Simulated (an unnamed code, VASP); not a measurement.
# SnO2: VASP beside the unnamed code

Contents of INCAR:

```
  PREC = Accurate
  ENCUT = 520
  EDIFF = 1E-6
  ISMEAR = 0
  SIGMA = 0.05
  LREAL = F
  LASPH = T
  NELM = 80
  ALGO = Normal
  ISIF = 2
  LWAVE = F
  LCHARG = T
  GGA = PS
  LELF = T
  LVHAR = T
  NBANDS = 35
```

KPOINTS

```
regular mesh
0
Gamma
  6 6 8
```

File POSCAR:

```
SnO2
1.0
    4.7687243422      0.0000000000      0.0000000000
    0.0000000000      4.7687243422      0.0000000000
    0.0000000000      0.0000000000      3.2113691866
Sn O
2 4
Direct
    0.0000000000      0.0000000000      0.0000000000
    0.5000000000      0.5000000000      0.5000000000
    0.2619623263      0.3506338085      0.0000000000
    0.2380376737      0.8506338085      0.5000000000
    0.7380376737      0.6493661915      0.0000000000
    0.7619623263      0.1493661915      0.5000000000
```

Input for the unnamed code:

```yaml
crystal:
  lattice:
    - [4.7687243422, 0.0, 0.0]
    - [0.0, 4.7687243422, 0.0]
    - [0.0, 0.0, 3.2113691866]
  atoms:
    - { symbol: Sn, position: [0.0, 0.0, 0.0] }
    - { symbol: Sn, position: [0.5, 0.5, 0.5] }
    - { symbol: O, position: [0.2619623263, 0.3506338085, 0.0] }
    - { symbol: O, position: [0.2380376737, 0.8506338085, 0.5] }
    - { symbol: O, position: [0.7380376737, 0.6493661915, 0.0] }
    - { symbol: O, position: [0.7619623263, 0.1493661915, 0.5] }
basis:
  ecutwfc: 520.0
kpoints:
  mp_grid: { grid: [6, 6, 8] }
hamiltonian:
  xc: pbesol
  pseudopotentials: { kind: paw, paw: { folder: soft_1 } }
scf:
  occupations: { method: gaussian, width: 0.05 }
output:
  forces: true
  stress: true
  eigenvalues: true
```

Change from the starting cell: mode 4 frozen in at -0.299 Å and mode 5 at +0.000 Å (largest displacements).

Alike in both runs: task single point; functional PBEsol; k mesh 6 × 6 × 8; occupations gaussian, width 0.05 eV; no spin polarisation.

```csv
,VASP,unnamed code
version,VASP 6.6.1,unnamed code
potentials or method,"VASP PAW PBE potentials, release 64 (Sn_d, O)","scalar-relativistic, plane waves, PAW"
plane-wave cutoff (eV),520,520
valence electrons in the cell,52,52
```

```csv
,VASP,unnamed code,unnamed code less VASP
gap on the k mesh at the Fermi level (eV),1.25,1.25,+0.009
least direct gap on the mesh (eV),1.43,1.44,+0.006
pressure (GPa),-3.0,-3.7,-0.69
"traceless stress, the component that is largest in VASP (GPa)",1.39,1.54,+0.146
rms of the force components (eV/Å),0.208,0.217,+0.0086
```

VASP's potentials were made for PBE, not for PBEsol, and the unnamed code warns of the same on its side. Atom by atom the forces differ by 0.010 eV/Å (rms over components). With one functional, cell and mesh, what is left measures potentials, basis and numerics.

Cost of the runs:

- unnamed code: 15 s of wall time on 2 threads of an Arm Neoverse N1, started by `dft run input.yaml --threads 2 --pin off --max-ram 4096MiB --backend cpu --events-out ev --progress --plain --runs-dir out`.

Each run was timed once on a host shared with other jobs, which can slow it. A time includes anything else that the run computed. The unnamed code was a development build.
